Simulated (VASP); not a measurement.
# LiCl (P6_3/mmc) in VASP: a series of runs

Runs on LiCl. Level: HSE06. Tasks: single point.

Everything below comes from runs of VASP 6.6.1. Logs are shortened: lines on timing, memory, paths and dates and some standing lists are left out, and cuts for length are marked.

## (1) The cell of the first run

It takes space group P6_3/mmc (No. 194, hexagonal). The conventional cell has a = 3.957 Å, b = 3.957 Å, c = 5.491 Å, α = 90.00°, β = 90.00°, γ = 120.00°. Within 3.0 Å of Li (site symmetry -6m2) lie 5 Cl at 2.28 to 2.75 Å. Cl (site symmetry -6m2) has 5 Li at 2.28 to 2.75 Å within 3.0 Å.

## (2) Single point, HSE06 (epitaxial xy strain -4.9%)

POSCAR reads:

```
LiCl
1.0
    3.9571094246      0.0000000000      0.0000000000
   -1.9785547123      3.4269572872      0.0000000000
    0.0000000000      0.0000000000      5.4912653896
Li Cl
2 2
Direct
    0.3333333333      0.6666666667      0.2500000000
    0.6666666667      0.3333333333      0.7500000000
    0.6666666667      0.3333333333      0.2500000000
    0.3333333333      0.6666666667      0.7500000000
```

INCAR.step1 reads:

```
PREC = Accurate
ENCUT = 520
EDIFF = 1E-5
ISMEAR = 0
SIGMA = 0.01
LREAL = F
LASPH = T
NELM = 60
ALGO = Normal
ISIF = 2
LWAVE = T
NBANDS = 18
GGA = PE
KPAR = 2
```

INCAR.step2 reads:

```
PREC = Accurate
ENCUT = 520
EDIFF = 1E-6
ISMEAR = 0
SIGMA = 0.01
LREAL = F
LASPH = T
NELM = 60
ALGO = Normal
ISIF = 2
LWAVE = F
LCHARG = T
GGA = PE
LHFCALC = T
HFSCREEN = 0.2079
PRECFOCK = Normal
LVHAR = T
NBANDS = 18
ISTART = 1
KPAR = 2
```

KPOINTS reads:

```
regular mesh
0
Gamma
  6 6 4
```

Potentials or basis: VASP PAW PBE potentials, release 64 (Li_sv, Cl).

Command:

```
> cat potpaw_PBE.64/Li_sv/POTCAR potpaw_PBE.64/Cl/POTCAR > POTCAR
> cp INCAR.step1 INCAR
> mpirun -np 2 vasp_std > vasp.out
> cp INCAR.step2 INCAR
> mpirun -np 2 vasp_std > vasp.out
```

OUTCAR:

```text
PREC = Accurate
   ENCUT = 520
   EDIFF = 1E-6
   ISMEAR = 0
   LREAL = F
   LASPH = T
   NELM = 60
   ISIF = 2
   GGA = PE
   LHFCALC = T
   HFSCREEN = 0.2079
   PRECFOCK = Normal
   ISTART = 1

 ion  position               nearest neighbor table
   1  0.333  0.667  0.250-   3 2.28   3 2.28   3 2.28
   2  0.667  0.333  0.750-   4 2.28   4 2.28   4 2.28
   3  0.667  0.333  0.250-   1 2.28   1 2.28   1 2.28
   4  0.333  0.667  0.750-   2 2.28   2 2.28   2 2.28

  LATTYP: Found a hexagonal cell.
 ALAT       =     3.9571094246
 C/A-ratio  =     1.3876961187

  Lattice vectors:

 A1 = (   3.9571094246,   0.0000000000,   0.0000000000)
 A2 = (  -1.9785547123,   3.4269572872,   0.0000000000)
 A3 = (   0.0000000000,   0.0000000000,   5.4912653896)

Analysis of symmetry for initial positions (statically):
=====================================================================
 Subroutine PRICEL returns:
 Original cell was already a primitive cell.

 Routine SETGRP: Setting up the symmetry group for a
 hexagonal supercell.

 Subroutine GETGRP returns: Found 24 space group operations
 (whereof 12 operations were pure point group operations)
 out of a pool of 24 trial point group operations.

The static configuration has the point symmetry D_3d.
 The point group associated with its full space group is D_6h.

Analysis of symmetry for dynamics (positions and initial velocities):
=====================================================================
 Subroutine PRICEL returns:
 Original cell was already a primitive cell.

 Routine SETGRP: Setting up the symmetry group for a
 hexagonal supercell.

 Subroutine GETGRP returns: Found 24 space group operations
 (whereof 12 operations were pure point group operations)
 out of a pool of 24 trial point group operations.

The dynamic configuration has the point symmetry D_3d.
 The point group associated with its full space group is D_6h.

 Subroutine INISYM returns: Found 24 space group operations
 (whereof 12 operations are pure point group operations),
 and found     1 'primitive' translations

----------------------------------------------------------------------------------------

                                     Primitive cell

  volume of cell :      74.4662

  direct lattice vectors                    reciprocal lattice vectors
     3.957109425  0.000000000  0.000000000     0.252709716  0.145902023  0.000000000
    -1.978554712  3.426957287  0.000000000     0.000000000  0.291804045  0.000000000
     0.000000000  0.000000000  5.491265390     0.000000000  0.000000000  0.182107389

  length of vectors
     3.957109425  3.957109425  5.491265390     0.291804045  0.291804045  0.182107389

  position of ions in fractional coordinates (direct lattice)
     0.333333333  0.666666667  0.250000000
     0.666666667  0.333333333  0.750000000
     0.666666667  0.333333333  0.250000000
     0.333333333  0.666666667  0.750000000

  ion indices of the primitive-cell ions
   primitive index   ion index
                 1           1
                 2           2
                 3           3
                 4           4

----------------------------------------------------------------------------------------

 KPOINTS: regular mesh

Automatic generation of k-mesh.
 Grid dimensions read from file:
 generate k-points for:    6    6    4

 Generating k-lattice:

  Cartesian coordinates                     Fractional coordinates (reciprocal lattice)
     0.042118286  0.024317004  0.000000000     0.166666667  0.000000000  0.000000000
     0.000000000  0.048634008  0.000000000     0.000000000  0.166666667  0.000000000
     0.000000000  0.000000000  0.045526847     0.000000000  0.000000000  0.250000000

  Length of vectors
     0.048634008  0.048634008  0.045526847

  Shift w.r.t. Gamma in fractional coordinates (k-lattice)
     0.000000000  0.000000000  0.000000000

 Subroutine IBZKPT returns following result:
 ===========================================

 Found     21 irreducible k-points:

 Following reciprocal coordinates:
            Coordinates               Weight
  0.000000  0.000000  0.000000      1.000000
  0.166667  0.000000  0.000000      6.000000
  0.333333  0.000000  0.000000      6.000000
  0.500000  0.000000  0.000000      3.000000
  0.166667  0.166667  0.000000      6.000000
  0.333333  0.166667  0.000000     12.000000
[... 13 lines left out ...]
  0.333333  0.166667  0.500000     12.000000
  0.333333  0.333333  0.500000      2.000000
   k-points           NKPTS =     21   k-points in BZ     NKDIM =    144   number of bands    NBANDS=     18
   number of dos      NEDOS =    301   number of ions     NIONS =      4
   total plane-waves  NPLWV =  37800
   dimension x,y,z NGX =    30 NGY =   30 NGZ =   42
   dimension x,y,z NGXF=    60 NGYF=   60 NGZF=   84
   ions per type =               2   2
   NGX,Y,Z   is equivalent  to a cutoff of  12.60, 12.60, 12.72 a.u.
   NGXF,Y,Z  is equivalent  to a cutoff of  25.21, 25.21, 25.43 a.u.
 SYSTEM =  unknown system
   PREC   = accura    normal or accurate (medium, high low for compatibility)
   ISTART =      1    job   : 0-new  1-cont  2-samecut
   ICHARG =      0    charge: 1-file 2-atom 10-const
   ISPIN  =      1    spin polarized calculation?
   LNONCOLLINEAR =      F non collinear calculations
   LSORBIT =      F    spin-orbit coupling
   LASPH  =      T    aspherical Exc in radial PAW
   ENCUT  =  520.0 eV  38.22 Ry    6.18 a.u.   7.36  7.36 10.21*2*pi/ulx,y,z
   NELM   =     60;   NELMIN=  2; NELMDL=  0     # of ELM steps
   EDIFF  = 0.1E-05   stopping-criterion for ELM
   LREAL  =      F    real-space projection
   EDIFFG = 0.1E-04   stopping-criterion for IOM
   NSW    =      0    number of steps for IOM
   IBRION =     -1    ionic relax: 0-MD 1-quasi-New 2-CG
   NFREE  =      0    steps in history (QN), initial steepest desc. (CG)
   ISIF   =      2    stress and relaxation
   ISYM   =      3    0-nonsym 1-usesym 2-fastsym
   POTIM  = 0.5000    time-step for ionic-motion
   TEBEG  =    0.0;   TEEND  =   0.0 temperature during run
   PSTRESS=    0.0 pullay stress
   NELECT =      20.0000    total number of electrons
   NUPDOWN=      -1.0000    fix difference up-down
   EMIN   =  10.00;   EMAX   =-10.00  energy-range for DOS
   EFERMI =   0.00;   METHOD = LEGACY
   ISMEAR =     0;   SIGMA  =   0.01  broadening in eV -4-tet -1-fermi 0-gaus
   EFERMI_NEDOS =   21; number of points for ismear=-14 and -15
   IALGO  =     38    algorithm
   IMIX   =      1    mixing-type and parameters
     AMIX     =   0.40;   BMIX     =  1.00
     AMIX_MAG =   1.60;   BMIX_MAG =  1.00
  volume/ion in A,a.u.               =      18.62       125.63
  Fermi-wavevector in a.u.,A,eV,Ry     =   1.056246  1.996016 15.179418  1.115656
  Thomas-Fermi vector in A             =   2.191475
   LORBIT       =      0    0 simple, 1 ext, 2 COOP (PROOUT), +10 PAW based schemes
   GGA     = PE    functional components
   LHFCALC =     T    Hartree Fock is set to
   PRECFOCK=normal    Normal, Fast or Accurate (Low or Medium for compatibility)
   ENCUT4O =  -1.0   cutoff for four orbital integrals eV
   NKREDX  =     1    reduce k-point grid by
   NKREDY  =     1    reduce k-point grid by
   NKREDZ  =     1    reduce k-point grid by
   AEXX    =    0.2500 exact exchange contribution
   HFSCREEN=    0.2079 screening length (either q_TF or 0.3 A-1)
   HFSCREENC=   0.2079 screening length for correlation (either q_TF or 0.3 A-1)
   ENCUTFOCK=  -1.0 apply spherical cutoff to Coloumb kernel
   IVDW    =     0    specifies the selected vdW correction
   LEPSILON=     F    determine dielectric tensor
   LRPA    =     F    only Hartree local field effects (RPA)
 non-spin polarized calculation
 Gauss-broadening in eV      SIGMA  =   0.01
  energy-cutoff  :      520.00
  volume of cell :       74.47
 maximum number of plane-waves:      2043
 NGX is ok and might be reduce to    30

 number of electron      20.0000001 magnetization

 Free energy of the ion-electron system (eV)
  ---------------------------------------------------
  ext. energy  EPLUGINS =         0.00000000
  ---------------------------------------------------
  free energy    TOTEN  =       -16.84709818 eV

  energy without entropy =      -16.84709818  energy(sigma->0) =      -16.84709818

 E-fermi :  -0.8199     XC(G=0):  -6.7753

 val. band max:       -0.8877083954   @ k =   0.0000   0.0000   0.0000
 cond. band min:       6.1975588338   @ k =   0.0000   0.0000   0.0000
 fundamental gap:      7.0852672291
 Fermi energy:        -0.8198921803

 k-point     1 :       0.0000    0.0000    0.0000
  band No.  band energies     occupation
      1     -47.0793      2.00000
      2     -47.0750      2.00000
      3     -15.7171      2.00000
      4     -14.9709      2.00000
      5      -4.1472      2.00000
      6      -2.3924      2.00000
[... 10 lines left out ...]
     17      11.8989      0.00000
     18      12.8825      0.00000

 k-point     2 :       0.1667    0.0000    0.0000
  band No.  band energies     occupation
      1     -47.0787      2.00000
      2     -47.0749      2.00000
      3     -15.6456      2.00000
      4     -14.9848      2.00000
      5      -3.9456      2.00000
      6      -2.7081      2.00000
[... 10 lines left out ...]
     17      11.3903      0.00000
     18      11.9946      0.00000

 k-point     3 :       0.3333    0.0000    0.0000
  band No.  band energies     occupation
      1     -47.0775      2.00000
      2     -47.0750      2.00000
      3     -15.4718      2.00000
      4     -15.0405      2.00000
      5      -3.4152      2.00000
      6      -3.3439      2.00000
[... 10 lines left out ...]
     17      11.6702      0.00000
     18      12.1350      0.00000

 k-point     4 :       0.5000    0.0000    0.0000
  band No.  band energies     occupation
      1     -47.0766      2.00000
      2     -47.0751      2.00000
      3     -15.3434      2.00000
      4     -15.1084      2.00000
      5      -3.6496      2.00000
      6      -3.0202      2.00000
[... 312 lines left out ...]
      4     -15.2844      2.00000
      5      -3.3747      2.00000
      6      -3.3747      2.00000
[... 10 lines left out ...]
     17      11.9741      0.00000
     18      11.9741      0.00000

 k-point    20 :       0.3333    0.1667    0.5000
  band No.  band energies     occupation
      1     -47.0760      2.00000
      2     -47.0760      2.00000
      3     -15.2294      2.00000
      4     -15.2294      2.00000
      5      -3.6706      2.00000
      6      -3.6706      2.00000
[... 10 lines left out ...]
     17      12.9123      0.00000
     18      12.9123      0.00000

 k-point    21 :       0.3333    0.3333    0.5000
  band No.  band energies     occupation
      1     -47.0758      2.00000
      2     -47.0758      2.00000
      3     -15.2107      2.00000
      4     -15.2107      2.00000
      5      -3.5135      2.00000
      6      -3.5135      2.00000
[... 10 lines left out ...]
     17      12.8792      0.00000
     18      12.8972      0.00000

------------------------ aborting loop because EDIFF is reached ----------------------------------------

  FORCE on cell =-STRESS in cart. coord.  units (eV):
  Direction    XX          YY          ZZ          XY          YZ          ZX
  --------------------------------------------------------------------------------------
  -------------------------------------------------------------------------------------
  Total        1.6082974      1.6082974      0.1385578      0.0000000     -0.0000000      0.0000000
  in kB       34.6033192     34.6033192      2.9811395      0.0000000     -0.0000000      0.0000000
  external PRESSURE =      24.0625927 kB  Pullay stress =       0.0000000 kB

 VOLUME and BASIS-vectors are now :
 -----------------------------------------------------------------------------
  energy-cutoff  :      520.00
  volume of cell :       74.47
      direct lattice vectors                 reciprocal lattice vectors
     3.957109425  0.000000000  0.000000000     0.252709716  0.145902023  0.000000000
    -1.978554712  3.426957287  0.000000000     0.000000000  0.291804045  0.000000000
     0.000000000  0.000000000  5.491265390     0.000000000  0.000000000  0.182107389

 POSITION                                       TOTAL-FORCE (eV/Angst)
 -----------------------------------------------------------------------------------
     -0.00000      2.28464      1.37282        -0.000000      0.000000     -0.000000
      1.97855      1.14232      4.11845         0.000000     -0.000000     -0.000000
      1.97855      1.14232      1.37282         0.000000     -0.000000      0.000000
     -0.00000      2.28464      4.11845        -0.000000      0.000000     -0.000000
 -----------------------------------------------------------------------------------
    total drift:                                0.000000      0.000000     -0.000000

  FREE ENERGIE OF THE ION-ELECTRON SYSTEM (eV)
  ---------------------------------------------------
  free  energy   TOTEN  =       -16.8470981814 eV

  energy  without entropy=      -16.8470981814  energy(sigma->0) =      -16.84709818
```

Wall time 21 min (2 MPI ranks of Intel Xeon Platinum 8488C (Sapphire Rapids), shared host); peak memory 0.31 GiB.

Results:

```yaml
Free_energy: -16.8471 eV
Band_gap_on_the_k_mesh: 7.09 eV
```

Levels at points of the mesh, in eV from the valence-band top:
| k point | band 7 | band 8 | band 9 | band 10 | band 11 | band 12 | band 13 | band 14 |
| --- | --- | --- | --- | --- | --- | --- | --- | --- |
| (0.00, 0.00, 0.00) | -1.50 | -0.85 | -0.85 | 0.00 | 7.09 | 9.60 | 10.37 | 10.37 |
| (0.50, 0.00, 0.00) | -2.08 | -1.97 | -1.06 | -1.06 | 8.75 | 9.68 | 9.94 | 11.98 |
| (0.00, 0.00, 0.50) | -1.18 | -1.18 | -1.18 | -1.18 | 9.03 | 9.03 | 10.51 | 10.51 |
| (0.50, 0.00, 0.50) | -1.63 | -1.63 | -0.78 | -0.78 | 8.45 | 8.45 | 10.42 | 10.42 |

Caveat: the cell differs from its parent crystal (epitaxial xy strain -4.9%); the cutoff is under 1.25 times the usual one of these potentials, so pressure, stress and relaxed cells hold a basis-set (Pulay) error; the PAW data sets were made with another functional, which shifts forces and pressure a little.

[end of part 1 of 2]
